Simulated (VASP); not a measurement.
Runs of VASP 6.6.1 on GaAs. The structure is that of space group F-43m (No. 216), or close to it. The cells are those of the table. 

```tsv
cell	gap on the mesh (eV)	pressure (GPa)
a = 4.007, b = 3.957, c = 3.957 Å, angles 60.8, 59.6, 59.6°, 2 atoms	(c)	5.2
a = 3.993 Å, angles 60.2°, 2 atoms	0.47	3.6
a = 4.005 Å, angles 59.0°, 2 atoms	0.56	5.1
a = 3.977, b = 3.977, c = 4.007 Å, angles 59.8, 59.8, 60.5°, 2 atoms	(b)	(a)
```

Alike in all rows: task single point; level PBE; potentials or basis VASP PAW PBE potentials, release 64 (Ga_d, As); no spin polarisation; k mesh 4 × 4 × 4; cutoff (eV) 500; smearing gaussian 0.01 eV.

Problem. Estimate the missing entries.

Solution. (a) 4.4; (b) 0.51; (c) 0.55.

Caveats: all runs use coarse meshes.

A k mesh can miss the band edges, and the runs leave out spin-orbit coupling on As, Ga.

Timing: 4 timed runs behind this (PBE single point; inputs of 2 atoms) took 20 to 29 s of wall time each, on one MPI rank of Intel Xeon 8259CL. Launch command: `mpirun -np 1 vasp_std > vasp.out`. The hosts were shared, so the times are rough.
